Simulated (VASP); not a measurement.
A run of VASP 6.6.1:

File POSCAR:

```
TiCo3
1.0
    3.5859000709      0.0000000000      0.0000000000
    0.0000000000      3.5859000709      0.0000000000
    0.0000000000      0.0000000000      3.5859000709
Ti Co
1 3
Direct
    0.0000000000      0.0000000000      0.0000000000
    0.0000000000      0.5000000000      0.5000000000
    0.5000000000      0.0000000000      0.5000000000
    0.5000000000      0.5000000000      0.0000000000
```

Contents of INCAR.step1:

```
SYSTEM = TiCo3
ALGO     = Normal         ! electronic algorithm
EDIFF    = 1E-4           ! SCF threshold, eV
ENCUT    = 520            ! plane-wave cutoff, eV
GGA      = PE             ! functional
ISMEAR   = 0              ! smearing method
ISPIN    = 2              ! spin polarisation
LASPH    = .True.         ! aspherical terms in the spheres
LCHARG   = .False.        ! write CHGCAR
LMAXMIX  = 4              ! l up to which the mixer works
LREAL    = .False.        ! projectors in reciprocal space
LWAVE    = .True.         ! write WAVECAR
MAGMOM   = -0.69 1.42 1.42 1.42 ! initial moments
NBANDS   = 32             ! bands
NELM     = 150            ! most SCF steps
PREC     = Accurate       ! precision mode
SIGMA    = 0.1            ! smearing width, eV
```

Contents of INCAR.step2:

```
SYSTEM = TiCo3
ALGO     = Normal         ! electronic algorithm
EDIFF    = 1E-7           ! SCF threshold, eV
ENCUT    = 520            ! plane-wave cutoff, eV
ISIF     = 2              ! what is computed and relaxed
ISMEAR   = 0              ! smearing method
ISPIN    = 2              ! spin polarisation
ISTART   = 1            
LASPH    = .True.         ! aspherical terms in the spheres
LCHARG   = .False.        ! write CHGCAR
LMAXMIX  = 4              ! l up to which the mixer works
LMIXTAU  = .True.       
LORBIT   = 11             ! projections on sites
LREAL    = .False.        ! projectors in reciprocal space
LWAVE    = .False.        ! write WAVECAR
MAGMOM   = -0.69 1.42 1.42 1.42 ! initial moments
METAGGA  = R2SCAN         ! meta-GGA
NBANDS   = 32             ! bands
NELM     = 150            ! most SCF steps
PREC     = Accurate       ! precision mode
SIGMA    = 0.1            ! smearing width, eV
```

File KPOINTS:

```
k-points
0
Gamma
  10 10 10
  0 0 0
```

Potentials or basis: VASP PAW PBE potentials, release 64 (Ti_sv, Co).

Command:

```sh
$ cat potpaw_PBE.64/Ti_sv/POTCAR potpaw_PBE.64/Co/POTCAR > POTCAR
$ cp INCAR.step1 INCAR
$ mpirun -np 1 vasp_std > vasp.out
$ cp INCAR.step2 INCAR
$ mpirun -np 1 vasp_std > vasp.out
```

Hardware: 1 thread of AMD EPYC 9R45 96-Core Processor (Zen 5) (shared host).

Q: Estimate the wall time of this run.

A: Run time: 12 min on 1 thread of AMD EPYC 9R45 96-Core Processor (Zen 5), on a shared host, peak memory 0.24 GiB. Counts: k points 56.
